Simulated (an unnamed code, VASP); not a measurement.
## BeS in VASP and in the unnamed code

```
CELL_PARAMETERS angstrom
6.20942 0.00000 0.00000
0.00000 3.49529 0.00000
0.00000 0.00000 5.95671
ATOMIC_POSITIONS crystal
Be 0.85295 0.75000 0.40981
Be 0.64705 0.25000 0.90981
Be 0.35295 0.75000 0.09019
Be 0.14705 0.25000 0.59019
S 0.80019 0.25000 0.59797
S 0.69981 0.75000 0.09797
S 0.30019 0.25000 0.90203
S 0.19981 0.75000 0.40203
```

Alike in both runs: functional PBE; k mesh 4 × 6 × 4; occupations gaussian, width 0.02 eV; no spin polarisation.

The unnamed code relaxed the structure, and its values are those at the end. VASP's run is a single point on that final structure, the one shown.

```csv
,VASP,unnamed code
version,VASP 6.6.1,unnamed code
potentials or method,"VASP PAW PBE potentials, release 64 (Be, S)","scalar-relativistic, plane waves, PAW"
plane-wave cutoff (eV),520,420
valence electrons in the cell,32,32
```

|  | VASP | unnamed code | unnamed code less VASP |
| --- | --- | --- | --- |
| gap on the k mesh at the Fermi level (eV) | 4.09 | 4.09 | -0.005 |
| least direct gap on the mesh (eV) | 4.22 | 4.21 | -0.006 |
| pressure (GPa) | 0.0 | 0.0 | 0.00 |
| rms of the force components (eV/Å) | 0.004 | 0.001 | -0.0032 |

Cost of the runs:

|  | VASP | unnamed code |
| --- | --- | --- |
| wall time | not given | 40 s |
| run on | 1 core | 1 thread |
| processor | AMD EPYC 9R45 (Zen 5) | Arm Neoverse V1 |
| launch command | `mpirun -np 1 vasp_std > vasp.out` | `dft run input.yaml --threads 1 --pin off --max-ram 2560MiB --backend cpu --events-out ev --progress --plain --runs-dir out` |

Each time is that of a single run on a shared host, so it is rough. The unnamed code's time covers its whole relaxation, of 6 steps. The unnamed code was a development build.
